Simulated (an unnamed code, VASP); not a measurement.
Two plane-wave programs on K2Hf3

```
K Hf
1.0
     4.06892    0.00000    0.00000
     0.00000    4.06892    0.00000
     0.00000    0.00000   11.38435
K Hf
2 3
Direct
  0.00000 0.00000 0.00000
  0.00000 0.00000 0.50000
  0.50000 0.50000 0.00000
  0.00000 0.50000 0.78948
  0.50000 0.00000 0.21052
```

Alike in both runs: functional PBE; k mesh 4 × 4 × 2; occupations gaussian, width 0.1 eV; no spin polarisation.

The unnamed code relaxed the structure, and its values are those at the end. VASP's run is a single point on that final structure, the one shown.

```csv
,VASP,unnamed code
version,VASP 6.6.1,unnamed code
potentials or method,"VASP PAW PBE potentials, release 64 (K_sv, Hf_pv)","scalar-relativistic, plane waves, PAW"
plane-wave cutoff (eV),520,420
valence electrons in the cell,48,96
```

VASP gave:

* gap on the k mesh at the Fermi level (eV): none
* pressure (GPa): 0.0
* rms of the force components (eV/Å): 0.012

Task: What did the unnamed code give for the same quantities?

Result: gap on the k mesh at the Fermi level (eV): none; pressure (GPa): 0.1; rms of the force components (eV/Å): 0.004.

A gap of «none» marks a metal or a gap that the smearing closes. VASP's potentials hold 48 valence electrons a cell and the unnamed code's 96, so a difference there can come from the potentials and not from the codes.

The k mesh is coarse, so the values compare programs but aren't converged. Neither program's run includes spin-orbit coupling.

Cost of the runs:

- unnamed code: 232 s of wall time on 1 thread of an Intel Xeon at 2.5 GHz (Skylake/Cascade Lake), started by `dft run input.yaml --threads 1 --pin off --max-ram 2560MiB --backend cpu --events-out ev --progress --plain --runs-dir out`.

Each run was timed once on a host shared with other jobs, which can slow it. The unnamed code's time covers its whole relaxation, of 12 steps. The unnamed code was a development build. These times show the scale of the cost.
